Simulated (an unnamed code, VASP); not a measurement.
## Two plane-wave programs on N

File INCAR:

```
PREC = Accurate ; ENCUT = 520
EDIFF = 1E-7 ; ISMEAR = 0
SIGMA = 0.05 ; LREAL = False
LASPH = True ; NELM = 150
ALGO = Normal ; ISIF = 2
LWAVE = False ; LCHARG = True
ISPIN = 2 ; MAGMOM = 3.24 3.24 3.24 3.24
LORBIT = 11 ; GGA = PS
LELF = True ; LVHAR = True
NBANDS = 22
```

KPOINTS

```
Automatic mesh
0
Gamma
  4 4 4
```

File POSCAR:

```
N
1.0
    6.0248379030      0.0000000000      0.0000000000
    0.0000000000      5.6738764718      0.0000000000
    0.0000000000      0.0000000000      5.8493571874
N
4
Direct
    0.0000638858      0.0000638858      0.0000638858
    0.4999361142      0.9999361142      0.5000638858
    0.5000638858      0.4999361142      0.9999361142
    0.9999361142      0.5000638858      0.4999361142
```

Input for the unnamed code:

```yaml
crystal:
  lattice:
    - [6.024837903, 0.0, 0.0]
    - [0.0, 5.6738764718, 0.0]
    - [0.0, 0.0, 5.8493571874]
  atoms:
    - { symbol: "N", position: [6.38858e-05, 6.38858e-05, 6.38858e-05], spin: 3.24 }
    - { symbol: "N", position: [0.4999361142, 0.9999361142, 0.5000638858], spin: 3.24 }
    - { symbol: "N", position: [0.5000638858, 0.4999361142, 0.9999361142], spin: 3.24 }
    - { symbol: "N", position: [0.9999361142, 0.5000638858, 0.4999361142], spin: 3.24 }
basis:
  ecutwfc: 420
kpoints:
  mp_grid: { grid: [4, 4, 4] }
hamiltonian:
  xc: pbesol
scf:
  occupations: { method: gaussian, width: 0.05 }
output:
  forces: true
  stress: true
  eigenvalues: true
  populations: true
magnetization:
  spin_polarized: true
```

Change from the starting cell: strain +0.0300 x Voigt [1, -1, 0, 0, 0, 0], atoms carried along.

Alike in both runs: task single point; functional PBEsol; k mesh 4 × 4 × 4; occupations gaussian, width 0.05 eV; collinear spin.

|  | VASP | unnamed code |
| --- | --- | --- |
| version | VASP 6.6.1 | unnamed code |
| potentials or method | VASP PAW PBE potentials, release 64 (N) | scalar-relativistic, plane waves, PAW |
| plane-wave cutoff (eV) | 520 | 420 |
| valence electrons in the cell | 20 | 20 |

The unnamed code gave:

| Quantity | Value |
| --- | --- |
| gap on the k mesh at the Fermi level (eV) | 3.33 |
| least direct gap on the mesh (eV) | 3.38 |
| pressure (GPa) | 0.1 |
| net moment per atom (μB) | 3.00 |
| size of the moment on the site where the two differ most (μB) | 2.94 |

Q: What did VASP give for the same quantities?

A: gap on the k mesh at the Fermi level (eV): 3.33; least direct gap on the mesh (eV): 3.38; pressure (GPa): 0.0; net moment per atom (μB): 3.00; size of the moment on the site where the two differ most (μB): 1.94.

VASP's potentials were made for PBE, not for PBEsol. Site moments also hang on the region over which each program counts them.

Time and hardware:

- unnamed code: 18 s of wall time on 1 thread of an Arm Neoverse V2, started by `dft run input.yaml --threads 1 --pin off --max-ram 2560MiB --backend cpu --events-out ev --progress --plain --runs-dir out`.

Each run was timed once on a shared host, so it is rough. A time includes anything else that the run computed. The unnamed code was a development build. These times show the scale of the cost.
